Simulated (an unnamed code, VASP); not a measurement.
# Mo in VASP and in the unnamed code

```
Mo
1.0
    -1.55656    1.55656    1.55656
     1.55656   -1.55656    1.55656
     1.55656    1.55656   -1.55656
Mo
1
Direct
  0.00000 0.00000 0.00000
```

Alike in both runs: task single point; functional LDA; k mesh 14 × 14 × 14; occupations fermi-dirac, width 0.1 eV; no spin polarisation.

|  | VASP | unnamed code |
| --- | --- | --- |
| version | VASP 6.6.1 | unnamed code |
| potentials or method | VASP PAW LDA potentials, release 64 (Mo_sv), cutoff 520 eV | plane waves (420 eV) with PAW, scalar-relativistic |
| valence electrons in the cell | 14 | 14 |

|  | VASP | unnamed code | unnamed code less VASP |
| --- | --- | --- | --- |
| pressure (GPa) | 1.2 | 0.0 | -1.20 |

LDA's correlation is that of Perdew and Zunger in VASP and of Perdew and Wang (1992) in the unnamed code.

Run times:

|  | VASP | unnamed code |
| --- | --- | --- |
| wall time | not given | 0.95 s |
| run on | 1 core | 2 threads |
| processor | Intel Xeon 8259CL | Arm Neoverse V1 |
| launch command | `mpirun -np 1 vasp_std > vasp.out` | `dft run input.yaml --threads 2 --pin off --max-ram 5120MiB --backend cpu --events-out ev --progress --plain --runs-dir out` |

Each time is that of a single run on a host shared with other jobs, which can slow it. A time includes anything else that the run computed. The unnamed code was a development build.
